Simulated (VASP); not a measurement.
# MoSe2 in VASP: a series of runs, part 2 of 2

VASP 6.6.1. Earlier steps stand in the parts before.

### Step 3. Single point, PBE (strain +3.0%)

INCAR

```
ALGO     = Normal         # electronic algorithm
DIPOL    = 0.5 0.5 0.291
EDIFF    = 1E-6           # SCF threshold, eV
ENCUT    = 400            # plane-wave cutoff, eV
GGA      = PE             # functional
GGA_COMPAT= F            
IDIPOL   = 3            
ISIF     = 2              # what is computed and relaxed
ISMEAR   = -1             # smearing method
LASPH    = T              # aspherical terms in the spheres
LCHARG   = T              # write CHGCAR
LDIPOL   = T            
LELF     = T              # ELF
LREAL    = F              # projectors in reciprocal space
LVACPOTAV= T            
LVHAR    = T            
LWAVE    = F              # write WAVECAR
NBANDS   = 20             # bands
NELM     = 120            # most SCF steps
NELMDL   = -8           
PREC     = Accurate       # precision mode
SIGMA    = 0.02           # smearing width, eV
```

KPOINTS

```
k-points
0
Gamma
  12 12 1
```

POSCAR

```
MoSe2
1.0
    3.4184938670      0.0000000000      0.0000000000
   -1.7092469335      2.9605025315      0.0000000000
    0.0000000000      0.0000000000     30.9777226384
Mo Se
1 2
Direct
    0.3333333333      0.6666666667      0.2905313636
    0.6666666667      0.3333333333      0.3428851592
    0.6666666667      0.3333333333      0.2381775680
```

Potentials or basis: VASP PAW PBE potentials, release 64 (Mo_sv, Se).

Launch:

```sh
$ cat potpaw_PBE.64/Mo_sv/POTCAR potpaw_PBE.64/Se/POTCAR > POTCAR
$ mpirun -np 1 vasp_std > vasp.out
```

OUTCAR:

```text
EDIFF = 1E-6
   ENCUT = 400
   GGA = PE
   ISIF = 2
   ISMEAR = -1
   LASPH = T
   LREAL = F
   NELM = 120
   NELMDL = -8
   PREC = Accurate

 ion  position               nearest neighbor table
   1  0.333  0.667  0.291-   2 2.55   3 2.55   2 2.55   3 2.55   2 2.55   3 2.55
   2  0.667  0.333  0.343-   1 2.55   1 2.55   1 2.55
   3  0.667  0.333  0.238-   1 2.55   1 2.55   1 2.55

  LATTYP: Found a hexagonal cell.
 ALAT       =     3.4184938670
 C/A-ratio  =     9.0618043629

  Lattice vectors:

 A1 = (   3.4184938670,   0.0000000000,   0.0000000000)
 A2 = (  -1.7092469335,   2.9605025315,   0.0000000000)
 A3 = (   0.0000000000,   0.0000000000,  30.9777226384)

Analysis of symmetry for initial positions (statically):
=====================================================================
 Subroutine PRICEL returns:
 Original cell was already a primitive cell.

 Routine SETGRP: Setting up the symmetry group for a
 hexagonal supercell.

 Subroutine GETGRP returns: Found 12 space group operations
 (whereof  6 operations were pure point group operations)
 out of a pool of 24 trial point group operations.

The static configuration has the point symmetry C_3v.
 The point group associated with its full space group is D_3h.

Analysis of symmetry for dynamics (positions and initial velocities):
=====================================================================
 Subroutine PRICEL returns:
 Original cell was already a primitive cell.

 Routine SETGRP: Setting up the symmetry group for a
 hexagonal supercell.

 Subroutine GETGRP returns: Found 12 space group operations
 (whereof  6 operations were pure point group operations)
 out of a pool of 24 trial point group operations.

The dynamic configuration has the point symmetry C_3v.
 The point group associated with its full space group is D_3h.

 Subroutine INISYM returns: Found 12 space group operations
 (whereof  6 operations are pure point group operations),
 and found     1 'primitive' translations

----------------------------------------------------------------------------------------

                                     Primitive cell

  volume of cell :     313.5088

  direct lattice vectors                    reciprocal lattice vectors
     3.418493867  0.000000000  0.000000000     0.292526486  0.168890246  0.000000000
    -1.709246934  2.960502531  0.000000000     0.000000000  0.337780491  0.000000000
     0.000000000  0.000000000 30.977722638     0.000000000  0.000000000  0.032281263

  length of vectors
     3.418493867  3.418493867 30.977722638     0.337780491  0.337780491  0.032281263

  position of ions in fractional coordinates (direct lattice)
     0.333333333  0.666666667  0.290531364
     0.666666667  0.333333333  0.342885159
     0.666666667  0.333333333  0.238177568

  ion indices of the primitive-cell ions
   primitive index   ion index
                 1           1
                 2           2
                 3           3

----------------------------------------------------------------------------------------

 KPOINTS: k-points

Automatic generation of k-mesh.
 Grid dimensions read from file:
 generate k-points for:   12   12    1

 Generating k-lattice:

  Cartesian coordinates                     Fractional coordinates (reciprocal lattice)
     0.024377207  0.014074187  0.000000000     0.083333333  0.000000000  0.000000000
     0.000000000  0.028148374  0.000000000     0.000000000  0.083333333  0.000000000
     0.000000000  0.000000000  0.032281263     0.000000000  0.000000000  1.000000000

  Length of vectors
     0.028148374  0.028148374  0.032281263

  Shift w.r.t. Gamma in fractional coordinates (k-lattice)
     0.000000000  0.000000000  0.000000000

 Subroutine IBZKPT returns following result:
 ===========================================

 Found     19 irreducible k-points:

 Following reciprocal coordinates:
            Coordinates               Weight
  0.000000  0.000000  0.000000      1.000000
  0.083333  0.000000  0.000000      6.000000
  0.166667  0.000000  0.000000      6.000000
  0.250000  0.000000  0.000000      6.000000
  0.333333  0.000000  0.000000      6.000000
  0.416667  0.000000  0.000000      6.000000
[... 11 lines left out ...]
  0.333333  0.250000  0.000000     12.000000
  0.333333  0.333333  0.000000      2.000000
   k-points           NKPTS =     19   k-points in BZ     NKDIM =     19   number of bands    NBANDS=     20
   number of dos      NEDOS =    301   number of ions     NIONS =      3
   total plane-waves  NPLWV = 120960
   dimension x,y,z NGX =    24 NGY =   24 NGZ =  210
   dimension x,y,z NGXF=    48 NGYF=   48 NGZF=  420
   ions per type =               1   2
   NGX,Y,Z   is equivalent  to a cutoff of  11.67, 11.67, 11.27 a.u.
   NGXF,Y,Z  is equivalent  to a cutoff of  23.34, 23.34, 22.54 a.u.
 SYSTEM =  unknown system
   PREC   = accura    normal or accurate (medium, high low for compatibility)
   ISTART =      0    job   : 0-new  1-cont  2-samecut
   ICHARG =      2    charge: 1-file 2-atom 10-const
   ISPIN  =      1    spin polarized calculation?
   LNONCOLLINEAR =      F non collinear calculations
   LSORBIT =      F    spin-orbit coupling
   LASPH  =      T    aspherical Exc in radial PAW
   ENCUT  =  400.0 eV  29.40 Ry    5.42 a.u.   5.57  5.57 50.52*2*pi/ulx,y,z
   NELM   =    120;   NELMIN=  2; NELMDL= -8     # of ELM steps
   EDIFF  = 0.1E-05   stopping-criterion for ELM
   LREAL  =      F    real-space projection
   EDIFFG = 0.1E-04   stopping-criterion for IOM
   NSW    =      0    number of steps for IOM
   IBRION =     -1    ionic relax: 0-MD 1-quasi-New 2-CG
   NFREE  =      0    steps in history (QN), initial steepest desc. (CG)
   ISIF   =      2    stress and relaxation
   ISYM   =      2    0-nonsym 1-usesym 2-fastsym
   POTIM  = 0.5000    time-step for ionic-motion
   TEBEG  =    0.0;   TEEND  =   0.0 temperature during run
   PSTRESS=    0.0 pullay stress
   NELECT =      26.0000    total number of electrons
   NUPDOWN=      -1.0000    fix difference up-down
   EMIN   =  10.00;   EMAX   =-10.00  energy-range for DOS
   EFERMI =   0.00;   METHOD = LEGACY
   ISMEAR =    -1;   SIGMA  =   0.02  broadening in eV -4-tet -1-fermi 0-gaus
   EFERMI_NEDOS =   21; number of points for ismear=-14 and -15
   IALGO  =     38    algorithm
   IMIX   =      4    mixing-type and parameters
     AMIX     =   0.40;   BMIX     =  1.00
     AMIX_MAG =   1.60;   BMIX_MAG =  1.00
  volume/ion in A,a.u.               =     104.50       705.22
  Fermi-wavevector in a.u.,A,eV,Ry     =   0.713920  1.349113  6.934636  0.509681
  Thomas-Fermi vector in A             =   1.801684
   LORBIT       =      0    0 simple, 1 ext, 2 COOP (PROOUT), +10 PAW based schemes
   GGA     = PE    functional components
   LHFCALC =     F    Hartree Fock is set to
   AEXX    =    0.0000 exact exchange contribution
   IVDW    =     0    specifies the selected vdW correction
   LEPSILON=     F    determine dielectric tensor
   LRPA    =     F    only Hartree local field effects (RPA)
 non-spin polarized calculation
  energy-cutoff  :      400.00
  volume of cell :      313.51
 maximum number of plane-waves:      5765
 NGX is ok and might be reduce to    24
   NGX = 11   NGY = 11   NGZ =101

 dipolmoment           0.000000      0.000000     -0.000000 electrons x Angstroem

 number of electron      25.9999999 magnetization

 dipolmoment           0.000000      0.000000      0.000000 electrons x Angstroem

 Free energy of the ion-electron system (eV)
  ---------------------------------------------------
  ext. energy  EPLUGINS =         0.00000000
  ---------------------------------------------------
  free energy    TOTEN  =       -19.91914905 eV

  energy without entropy =      -19.91914905  energy(sigma->0) =      -19.91914905

 E-fermi :  -2.5983     XC(G=0):  -2.4942

 val. band max:       -3.1506894643   @ k =   0.0000   0.0000   0.0000
 cond. band min:      -2.1225519757   @ k =   0.3333   0.3333   0.0000
 fundamental gap:      1.0281374885
 Fermi energy:        -2.5983491069

 k-point     1 :       0.0000    0.0000    0.0000
  band No.  band energies     occupation
      1     -64.1259      2.00000
      2     -38.2171      2.00000
      3     -38.1518      2.00000
      4     -38.1518      2.00000
      5     -17.1781      2.00000
      6     -16.0917      2.00000
[... 426 lines left out ...]
     19       3.6737      0.00000
     20       5.6678      0.00000

------------------------ aborting loop because EDIFF is reached ----------------------------------------

  FORCE on cell =-STRESS in cart. coord.  units (eV):
  Direction    XX          YY          ZZ          XY          YZ          ZX
  --------------------------------------------------------------------------------------
  -------------------------------------------------------------------------------------
  Total       -2.0243499     -2.0243499      0.7475452     -0.0000000      0.0000000      0.0000000
  in kB      -10.3453795    -10.3453795      3.8203073     -0.0000000      0.0000000      0.0000000
  external PRESSURE =      -5.6234839 kB  Pullay stress =       0.0000000 kB

 VOLUME and BASIS-vectors are now :
 -----------------------------------------------------------------------------
  energy-cutoff  :      400.00
  volume of cell :      313.51
      direct lattice vectors                 reciprocal lattice vectors
     3.418493867  0.000000000  0.000000000     0.292526486  0.168890246  0.000000000
    -1.709246934  2.960502531  0.000000000     0.000000000  0.337780491  0.000000000
     0.000000000  0.000000000 30.977722638     0.000000000  0.000000000  0.032281263

 POSITION                                       TOTAL-FORCE (eV/Angst)
 -----------------------------------------------------------------------------------
     -0.00000      1.97367      9.00000        -0.000000      0.000000     -0.000000
      1.70925      0.98683     10.62180         0.000000     -0.000000      0.267532
      1.70925      0.98683      7.37820         0.000000     -0.000000     -0.267532
 -----------------------------------------------------------------------------------
    total drift:                                0.000000     -0.000000     -0.000000

  FREE ENERGIE OF THE ION-ELECTRON SYSTEM (eV)
  ---------------------------------------------------
  free  energy   TOTEN  =       -19.9191490491 eV

  energy  without entropy=      -19.9191490491  energy(sigma->0) =      -19.91914905

 vacuum level on the upper side and lower side of the slab         2.223         2.223
```

Wall time 2.1 min (1 thread of Intel Xeon (Emerald Rapids), shared host); peak memory 0.37 GiB.

Results:

| Item | Value |
| --- | --- |
| Free energy | -19.9191 eV |
| Largest force | 0.268 eV/Å |
| Band gap on the k mesh | 1.03 eV (least direct gap 1.17 eV) |

Forces in eV/Å, atoms in the order of the input:
```
Mo   0.000  0.000  0.000
Se   0.000  0.000  0.268
Se   0.000  0.000 -0.268
```

Caveat: the cell differs from its parent crystal (strain +3.0%).

### Step 4. Single point, PBE (strain -3.0%)

INCAR

```
SYSTEM = MoSe2
PREC = Accurate ; ENCUT = 400
EDIFF = 1E-6 ; ISMEAR = -1
SIGMA = 0.02 ; LREAL = .FALSE.
LASPH = .TRUE. ; NELM = 120
ALGO = Normal ; ISIF = 2
LWAVE = .FALSE. ; LCHARG = .FALSE.
LDIPOL = .TRUE. ; IDIPOL = 3
DIPOL = 0.5 0.5 0.291 ; GGA = PE
NBANDS = 20 ; GGA_COMPAT = .FALSE.
NELMDL = -8
```

KPOINTS

```
Automatic mesh
0
G
  12 12 1
  0 0 0
```

POSCAR

```
MoSe2
1.0
    3.2193583019      0.0000000000      0.0000000000
   -1.6096791510      2.7880460733      0.0000000000
    0.0000000000      0.0000000000     30.9777226384
Mo Se
1 2
Direct
    0.3333333333      0.6666666667      0.2905313636
    0.6666666667      0.3333333333      0.3450323655
    0.6666666667      0.3333333333      0.2360303617
```

Potentials or basis: VASP PAW PBE potentials, release 64 (Mo_sv, Se).

Launch:

```sh
$ cat potpaw_PBE.64/Mo_sv/POTCAR potpaw_PBE.64/Se/POTCAR > POTCAR
$ mpirun -np 1 vasp_std > vasp.out
```

OUTCAR:

```text
SYSTEM = MoSe2
   PREC = Accurate
   ENCUT = 400
   EDIFF = 1E-6
   ISMEAR = -1
   LREAL = .FALSE.
   LASPH = .TRUE.
   NELM = 120
   ISIF = 2
   GGA = PE
   NELMDL = -8

 ion  position               nearest neighbor table
   1  0.333  0.667  0.291-   2 2.51   3 2.51   2 2.51   3 2.51   2 2.51   3 2.51
   2  0.667  0.333  0.345-   1 2.51   1 2.51   1 2.51
   3  0.667  0.333  0.236-   1 2.51   1 2.51   1 2.51

  LATTYP: Found a hexagonal cell.
 ALAT       =     3.2193583019
 C/A-ratio  =     9.6223283442

  Lattice vectors:

 A1 = (   3.2193583019,   0.0000000000,   0.0000000000)
[... 629 lines left out ...]
  --------------------------------------------------------------------------------------
  -------------------------------------------------------------------------------------
  Total        2.9130710      2.9130710      0.9807378     -0.0000000      0.0000000      0.0000000
  in kB       16.7858330     16.7858330      5.6512528     -0.0000000      0.0000000      0.0000000
  external PRESSURE =      13.0743063 kB  Pullay stress =       0.0000000 kB

 VOLUME and BASIS-vectors are now :
 -----------------------------------------------------------------------------
  energy-cutoff  :      400.00
  volume of cell :      278.05
      direct lattice vectors                 reciprocal lattice vectors
     3.219358302  0.000000000  0.000000000     0.310620908  0.179337065  0.000000000
    -1.609679151  2.788046073  0.000000000     0.000000000  0.358674130  0.000000000
     0.000000000  0.000000000 30.977722638     0.000000000  0.000000000  0.032281263

 POSITION                                       TOTAL-FORCE (eV/Angst)
 -----------------------------------------------------------------------------------
     -0.00000      1.85870      9.00000        -0.000000     -0.000000      0.000000
      1.60968      0.92935     10.68832         0.000000      0.000000      0.327526
      1.60968      0.92935      7.31168         0.000000     -0.000000     -0.327526
 -----------------------------------------------------------------------------------
    total drift:                                0.000000     -0.000000      0.000002

  FREE ENERGIE OF THE ION-ELECTRON SYSTEM (eV)
  ---------------------------------------------------
  free  energy   TOTEN  =       -19.8997699553 eV

  energy  without entropy=      -19.8997699553  energy(sigma->0) =      -19.89976996

 vacuum level on the upper side and lower side of the slab         2.450         2.450
```

stdout:

```text
POSCAR found type information on POSCAR MoSe
 POSCAR found :  2 types and       3 ions
 scaLAPACK will be used
 LDA part: xc-table for (Slater+PW92), standard interpolation
 POSCAR, INCAR and KPOINTS ok, starting setup
 FFT: planning ... GRIDC
 FFT: planning ... GRID_SOFT
 FFT: planning ... GRID
 WAVECAR not read
 entering main loop
```

It took 2.5 min on 1 thread of Intel Xeon 8481C, shared host; peak memory 0.34 GiB.

Results:

* Free energy: -19.8998 eV
* Largest force: 0.328 eV/Å
* Band gap on the k mesh: 1.52 eV (least direct gap 1.75 eV)

Forces on the atoms (eV/Å):
```
Mo   0.000  0.000  0.000
Se   0.000  0.000  0.328
Se   0.000  0.000 -0.328
```

Levels at points of the mesh, in eV from the valence-band top:
| k point | band 9 | band 10 | band 11 | band 12 | band 13 | band 14 | band 15 | band 16 | band 17 | band 18 |
| --- | --- | --- | --- | --- | --- | --- | --- | --- | --- | --- |
| (0.00, 0.00, 0.00) | -2.03 | -2.03 | -0.99 | -0.99 | -0.57 | 3.11 | 3.11 | 3.32 | 3.32 | 4.62 |
| (0.50, 0.00, 0.00) | -3.96 | -2.74 | -2.13 | -0.79 | -0.46 | 2.17 | 2.49 | 3.63 | 4.19 | 5.59 |

Caveat: the cell differs from its parent crystal (strain -3.0%).

### Step 5. Single point, PBE (strain +2.0%)

INCAR

```
SYSTEM = MoSe2
PREC = Accurate ; ENCUT = 400
EDIFF = 1E-6 ; ISMEAR = -1
SIGMA = 0.02 ; LREAL = .False.
LASPH = .True. ; NELM = 120
ALGO = Normal ; ISIF = 2
LWAVE = .False. ; LCHARG = .True.
LDIPOL = .True. ; IDIPOL = 3
DIPOL = 0.5 0.5 0.291 ; GGA = PE
LELF = .True. ; LVHAR = .True.
LVACPOTAV = .True. ; NBANDS = 20
GGA_COMPAT = .False. ; NELMDL = -8
```

KPOINTS

```
regular mesh
0
Gamma
  12 12 1
  0 0 0
```

POSCAR

```
MoSe2
1.0
    3.3853046061      0.0000000000      0.0000000000
   -1.6926523031      2.9317597885      0.0000000000
    0.0000000000      0.0000000000     30.9777226384
Mo Se
1 2
Direct
    0.3333333333      0.6666666667      0.2905313636
    0.6666666667      0.3333333333      0.3432121277
    0.6666666667      0.3333333333      0.2378505995
```

Launch:

```sh
$ cat potpaw_PBE.64/Mo_sv/POTCAR potpaw_PBE.64/Se/POTCAR > POTCAR
$ mpirun -np 1 vasp_std > vasp.out
```

Wall time 94 s (1 thread of Intel Xeon 8481C, shared host); peak memory 0.36 GiB.

Results (log left out):

| Quantity | Value |
| --- | --- |
| Free energy | -19.9547 eV |
| Largest force | 0.278 eV/Å |
| Band gap on the k mesh | 1.21 eV (least direct gap 1.25 eV) |

Forces in eV/Å, atoms in the order of the input:
```
Mo   0.000  0.000  0.000
Se   0.000  0.000  0.278
Se   0.000  0.000 -0.278
```

Levels at points of the mesh, in eV from the valence-band top:
| k point | band 9 | band 10 | band 11 | band 12 | band 13 | band 14 | band 15 | band 16 | band 17 | band 18 |
| --- | --- | --- | --- | --- | --- | --- | --- | --- | --- | --- |
| (0.00, 0.00, 0.00) | -2.30 | -1.53 | -1.32 | -1.32 | 0.00 | 2.70 | 2.70 | 3.00 | 3.00 | 4.67 |
| (0.50, 0.00, 0.00) | -3.74 | -2.82 | -1.64 | -0.87 | -0.62 | 1.69 | 2.13 | 3.50 | 3.98 | 5.42 |

Caveat: the cell differs from its parent crystal (strain +2.0%).

### Step 6. Summary

```csv
cell,gap on the mesh (eV),largest force (eV/Å)
"a = 3.186, b = 3.186, c = 30.978 Å, angles 90.0, 90.0, 120.0°, 3 atoms, strain -4.0%",1.46,0.34
"a = 3.418, b = 3.418, c = 30.978 Å, angles 90.0, 90.0, 120.0°, 3 atoms, strain +3.0%",1.03,0.27
"a = 3.219, b = 3.219, c = 30.978 Å, angles 90.0, 90.0, 120.0°, 3 atoms, strain -3.0%",1.52,0.33
"a = 3.385, b = 3.385, c = 30.978 Å, angles 90.0, 90.0, 120.0°, 3 atoms, strain +2.0%",1.21,0.28
```

Alike in all rows: task single point; level PBE; potentials or basis VASP PAW PBE potentials, release 64 (Mo_sv, Se); no spin polarisation; k mesh 12 × 12 × 1; cutoff (eV) 400; smearing fermi-dirac 0.02 eV.

Absolute energies hang on the potentials; compare differences alone.
